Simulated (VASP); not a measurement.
Input of a VASP 6.6.1 run:

Contents of INCAR:

```
SYSTEM = TlCl
PREC = Accurate
ENCUT = 500
EDIFF = 1E-6
ISMEAR = -1
SIGMA = 0.05
LREAL = .False.
LASPH = .True.
NELM = 120
ALGO = Normal
ISIF = 2
LWAVE = .False.
LCHARG = .False.
GGA = PS
NBANDS = 17
GGA_COMPAT = .False.
```

Contents of KPOINTS:

```
regular mesh
0
Gamma
  7 7 7
  0 0 0
```

Contents of POSCAR:

```
TlCl
1.0
    3.7821828372      0.0000000000      0.0000000000
    0.0000000000      3.7821828372      0.0000000000
    0.0000000000      0.0000000000      3.7821828372
Tl Cl
1 1
Direct
    0.0000000000      0.0000000000      0.0000000000
    0.5000000000      0.5000000000      0.5000000000
```

Potentials or basis: VASP PAW PBE potentials, release 64 (Tl_d, Cl).

The run is started by

```sh
$ cat potpaw_PBE.64/Tl_d/POTCAR potpaw_PBE.64/Cl/POTCAR > POTCAR
$ mpirun -np 1 vasp_std > vasp.out
```

What does it give for the band gap on the k mesh?

2.37 eV, direct.

What does it give for the pressure?

-0.4 GPa.

Caveat: the PAW data sets were made with another functional, which shifts forces and pressure a little; spin-orbit coupling is left out, which moves the levels of the heavy elements. A k mesh can miss the band edges.

The PBEsol single point behind this (2 atoms in its input) took 11 s of wall time on one MPI rank of AMD EPYC 7R13. The host was shared, so the time is rough.
